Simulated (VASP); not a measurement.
# TaC (Fm-3m) in VASP: elastic constants with PBE

Aim: the elastic constants of TaC with PBE.

Everything below comes from runs of VASP 6.6.1. Logs are shortened: lines on timing, memory, paths and dates and some standing lists are left out, and cuts for length are marked.

**1. The cell of the first run**

The structure is cubic, space group Fm-3m (No. 225). Conventional cell: a = 4.475 Å, b = 4.475 Å, c = 4.475 Å, α = 90.00°, β = 90.00°, γ = 90.00°. Within 3.0 Å of Ta (site symmetry m-3m) lie 6 C at 2.24 Å. Within 3.0 Å of C (site symmetry m-3m) lie 6 Ta at 2.24 Å.

**2. Elastic constants, PBE**

Contents of INCAR:

```
ALGO     = Normal         # electronic algorithm
EDIFF    = 1E-8           # SCF threshold, eV
ENCUT    = 600            # plane-wave cutoff, eV
GGA      = PE             # functional
GGA_COMPAT= F            
IBRION   = 6              # ionic algorithm
ISIF     = 3              # what is computed and relaxed
ISMEAR   = 1              # smearing method
LASPH    = T              # aspherical terms in the spheres
LCHARG   = F              # write CHGCAR
LREAL    = F              # projectors in reciprocal space
LWAVE    = F              # write WAVECAR
NELM     = 120            # most SCF steps
NFREE    = 2            
NSW      = 1              # ionic steps
POTIM    = 0.015          # step
PREC     = Accurate       # precision mode
SIGMA    = 0.05           # smearing width, eV
```

Contents of KPOINTS:

```
k-points
0
Gamma
  17 17 17
```

Contents of POSCAR:

```
TaC
1.0
    0.0000000000      2.2377424164      2.2377424164
    2.2377424164      0.0000000000      2.2377424164
    2.2377424164      2.2377424164      0.0000000000
Ta C
1 1
Direct
    0.0000000000      0.0000000000      0.0000000000
    0.5000000000      0.5000000000      0.5000000000
```

Potentials or basis: VASP PAW PBE potentials, release 64 (Ta_pv, C).

Started as:

```sh
$ cat potpaw_PBE.64/Ta_pv/POTCAR potpaw_PBE.64/C/POTCAR > POTCAR
$ mpirun -np 1 vasp_std > vasp.out
```

OUTCAR:

```text
EDIFF = 1E-8
   ENCUT = 600
   GGA = PE
   IBRION = 6
   ISIF = 3
   ISMEAR = 1
   LASPH = T
   LREAL = F
   NELM = 120
   NFREE = 2
   NSW = 1
   POTIM = 0.015
   PREC = Accurate

 ion  position               nearest neighbor table
   1  0.000  0.000  0.000-   2 2.24   2 2.24   2 2.24   2 2.24   2 2.24   2 2.24
   2  0.500  0.500  0.500-   1 2.24   1 2.24   1 2.24   1 2.24   1 2.24   1 2.24

  LATTYP: Found a face centered cubic cell.
 ALAT       =     4.4754848328

  Lattice vectors:

 A1 = (   0.0000000000,   2.2377424164,   2.2377424164)
 A2 = (   2.2377424164,   0.0000000000,   2.2377424164)
 A3 = (   2.2377424164,   2.2377424164,   0.0000000000)

Analysis of symmetry for initial positions (statically):
=====================================================================
 Subroutine PRICEL returns:
 Original cell was already a primitive cell.

 Routine SETGRP: Setting up the symmetry group for a
 face centered cubic supercell.

 Subroutine GETGRP returns: Found 48 space group operations
 (whereof 48 operations were pure point group operations)
 out of a pool of 48 trial point group operations.

The static configuration has the point symmetry O_h .

Analysis of symmetry for dynamics (positions and initial velocities):
=====================================================================
 Subroutine PRICEL returns:
 Original cell was already a primitive cell.

 Routine SETGRP: Setting up the symmetry group for a
 face centered cubic supercell.

 Subroutine GETGRP returns: Found 48 space group operations
 (whereof 48 operations were pure point group operations)
 out of a pool of 48 trial point group operations.

The dynamic configuration has the point symmetry O_h .

 Subroutine INISYM returns: Found 48 space group operations
 (whereof 48 operations are pure point group operations),
 and found     1 'primitive' translations

----------------------------------------------------------------------------------------

                                     Primitive cell

  volume of cell :      22.4110

  direct lattice vectors                    reciprocal lattice vectors
     0.000000000  2.237742416  2.237742416    -0.223439479  0.223439479  0.223439479
     2.237742416  0.000000000  2.237742416     0.223439479 -0.223439479  0.223439479
     2.237742416  2.237742416  0.000000000     0.223439479  0.223439479 -0.223439479

  length of vectors
     3.164645674  3.164645674  3.164645674     0.387008530  0.387008530  0.387008530

  position of ions in fractional coordinates (direct lattice)
     0.000000000  0.000000000  0.000000000
     0.500000000  0.500000000  0.500000000

  ion indices of the primitive-cell ions
   primitive index   ion index
                 1           1
                 2           2

----------------------------------------------------------------------------------------

 KPOINTS: k-points

Automatic generation of k-mesh.
 Grid dimensions read from file:
 generate k-points for:   17   17   17

 Generating k-lattice:

  Cartesian coordinates                     Fractional coordinates (reciprocal lattice)
    -0.013143499  0.013143499  0.013143499     0.058823529  0.000000000  0.000000000
     0.013143499 -0.013143499  0.013143499     0.000000000  0.058823529  0.000000000
     0.013143499  0.013143499 -0.013143499     0.000000000  0.000000000  0.058823529

[... 105 lines left out ...]

  energy without entropy =      -22.19947109  energy(sigma->0) =      -22.19968925

------------------------ aborting loop because EDIFF is reached ----------------------------------------

  FORCE on cell =-STRESS in cart. coord.  units (eV):
  Direction    XX          YY          ZZ          XY          YZ          ZX
  --------------------------------------------------------------------------------------
  -------------------------------------------------------------------------------------
  Total        0.0874285      0.0874285      0.0874285     -0.0000000      0.0000000     -0.0000000
  in kB        6.2503380      6.2503380      6.2503380     -0.0000000      0.0000000     -0.0000000
  external PRESSURE =       6.2503380 kB  Pullay stress =       0.0000000 kB
[... 89 lines left out ...]
  FREE ENERGIE OF THE ION-ELECTRON SYSTEM (eV)
  ---------------------------------------------------
  free  energy   TOTEN  =       -22.1875961090 eV

  energy  without entropy=      -22.1875020033  energy(sigma->0) =      -22.18756474

[... ionic steps 4 to 14 ...]

--------------------------------------- Ionic step       15  -------------------------------------------

 number of electron      15.0000001 magnetization

------------------------ aborting loop because EDIFF is reached ----------------------------------------
[... 67 lines left out ...]
--------------------------------------- Ionic step       17  -------------------------------------------

 number of electron      15.0000000 magnetization

 Free energy of the ion-electron system (eV)
  ---------------------------------------------------
  ext. energy  EPLUGINS =         0.00000000
  ---------------------------------------------------
  free energy    TOTEN  =       -22.19845588 eV

  energy without entropy =      -22.19813278  energy(sigma->0) =      -22.19834818

 E-fermi :   8.3257     XC(G=0): -13.1308

 val. band max:        8.3193889442   @ k =   0.0000   0.0588   0.0588
 cond. band min:       8.3333089613   @ k =  -0.4706   0.2941   0.1176
 fundamental gap:      0.0139200171
 Fermi energy:         8.3257314731

 k-point     1 :       0.0000    0.0000    0.0000
  band No.  band energies     occupation
      1     -26.8522      2.00000
      2     -26.8522      2.00000
      3     -26.8521      2.00000
      4      -6.4644      2.00000
      5       6.9365      2.00000
      6       6.9365      2.00000
      7       6.9492      2.00000
      8       7.7691      2.00000
      9       7.8009      2.00000
     10       7.8009      2.00000
     11       8.8970     -0.00000
[... 309 lines left out ...]
 k-point    24 :      -0.1176    0.0588    0.0000
  band No.  band energies     occupation
      1     -26.9861      2.00000
      2     -26.8844      2.00000
      3     -26.8588      2.00000
      4      -5.8766      2.00000
      5       4.9606      2.00000
      6       5.3997      2.00000
      7       5.5341      2.00000
      8       7.3694      2.00000
      9       8.2448      2.04441
     10       8.8866     -0.00000
     11      10.6894      0.00000

 [... further k-points ...]
[... 5 lines left out ...]
  --------------------------------------------------------------------------------------
  -------------------------------------------------------------------------------------
  Total        0.0972655      0.0887355      0.0887355      0.0000000      0.0000000     -0.0000000
  in kB        6.9535922      6.3437721      6.3437721      0.0000000      0.0000000     -0.0000000
  external PRESSURE =       6.5470455 kB  Pullay stress =       0.0000000 kB
[... 17 lines left out ...]
  FREE ENERGIE OF THE ION-ELECTRON SYSTEM (eV)
  ---------------------------------------------------
  free  energy   TOTEN  =       -22.1984558805 eV

  energy  without entropy=      -22.1981327835  energy(sigma->0) =      -22.19834818

 INTERNAL STRAIN TENSORS FROM STRAINED CELLS
 ============================================

 INTERNAL STRAIN TENSOR FOR ION    1 for displacements in x,y,z  (eV/Angst):
          X           Y           Z          XY          YZ          ZX
  --------------------------------------------------------------------------------
  x     0.00000     0.00000    -0.00000    -0.00000    -0.00000     0.00000
  y     0.00000    -0.00000     0.00000    -0.00000    -0.00000     0.00000
  z    -0.00000    -0.00000     0.00000    -0.00000    -0.00000     0.00000

 INTERNAL STRAIN TENSORS FROM DISPLACED ATOMS
 ============================================

 INTERNAL STRAIN TENSOR FOR ION    1 for displacements in x,y,z  (eV/Angst):
          X           Y           Z          XY          YZ          ZX
  --------------------------------------------------------------------------------
  x     0.00000     0.00000     0.00000     0.00000     0.00000     0.00000
  y     0.00000     0.00000     0.00000     0.00000     0.00000     0.00000
  z     0.00000     0.00000     0.00000     0.00000     0.00000     0.00000

 INTERNAL STRAIN TENSOR FOR ION    2 for displacements in x,y,z  (eV/Angst):
          X           Y           Z          XY          YZ          ZX
  --------------------------------------------------------------------------------
  x     0.00000     0.00000     0.00000     0.00000     0.00000     0.00000
  y     0.00000     0.00000     0.00000     0.00000     0.00000     0.00000
  z     0.00000     0.00000     0.00000     0.00000     0.00000     0.00000

 Eigenvectors and eigenvalues of the dynamical matrix
 ----------------------------------------------------

   1 f  =   16.064849 THz   100.938420 2PiTHz  535.865666 cm-1    66.438845 meV
             X         Y         Z           dx          dy          dz
      0.000000  0.000000  0.000000     0.249514    0.000000    0.000000
      2.237742  2.237742  2.237742    -0.968371   -0.000000    0.000000
[... 21 lines left out ...]
   6 f/i=    0.000358 THz     0.002251 2PiTHz    0.011953 cm-1     0.001482 meV
             X         Y         Z           dx          dy          dz
      0.000000  0.000000  0.000000     0.000686   -0.086070   -0.964538
      2.237742  2.237742  2.237742     0.000177   -0.022177   -0.248526

--------------------------------------------------------------------------------------------------------

 ELASTIC MODULI CONTR FROM IONIC RELAXATION (kBar)
 Direction    XX          YY          ZZ          XY          YZ          ZX
 --------------------------------------------------------------------------------
 XX           0.0000      0.0000      0.0000      0.0000      0.0000      0.0000
 YY           0.0000      0.0000      0.0000      0.0000      0.0000      0.0000
 ZZ           0.0000      0.0000      0.0000      0.0000      0.0000      0.0000
 XY           0.0000      0.0000      0.0000      0.0000      0.0000      0.0000
 YZ           0.0000      0.0000      0.0000      0.0000      0.0000      0.0000
 ZX           0.0000      0.0000      0.0000      0.0000      0.0000      0.0000
 --------------------------------------------------------------------------------

 TOTAL ELASTIC MODULI (kBar)
 Direction    XX          YY          ZZ          XY          YZ          ZX
 --------------------------------------------------------------------------------
 XX        6724.9454   1547.3607   1547.3607      0.0000     -0.0000      0.0000
 YY        1547.3607   6724.9454   1547.3607      0.0000      0.0000     -0.0000
 ZZ        1547.3607   1547.3607   6724.9454     -0.0000     -0.0000     -0.0000
 XY           0.0000      0.0000     -0.0000   1526.3805      0.0000      0.0000
 YZ          -0.0000      0.0000     -0.0000      0.0000   1526.3805     -0.0000
 ZX           0.0000     -0.0000     -0.0000      0.0000     -0.0000   1526.3805
 --------------------------------------------------------------------------------
```

Run time: 59 min. Hardware: 1 thread of Oxide Virtual Turin-like, shared host; peak memory 0.76 GiB.

Results:

* Elastic constants C11, C12, C44: 672, 155, 153 GPa
* Voigt bulk modulus: 327 GPa
* Highest phonon frequency at Γ: 536 cm⁻¹

Phonon frequencies in cm⁻¹ (negative: imaginary):
| q point | frequencies |
| --- | --- |
| (0.000, 0.000, 0.000) | 0 0 0 536 536 536 |

Elastic tensor in Voigt notation (GPa, in the Cartesian axes of the cell as first typed):
```
672 155 155   0   0   0
155 672 155   0   0   0
155 155 672   0   0   0
  0   0   0 153   0   0
  0   0   0   0 153   0
  0   0   0   0   0 153
```

Clamped-ion elastic tensor (GPa):
```
672 155 155   0   0   0
155 672 155   0   0   0
155 155 672   0   0   0
  0   0   0 153   0   0
  0   0   0   0 153   0
  0   0   0   0   0 153
```

Caveat: spin-orbit coupling is left out, which moves the levels of the heavy elements.
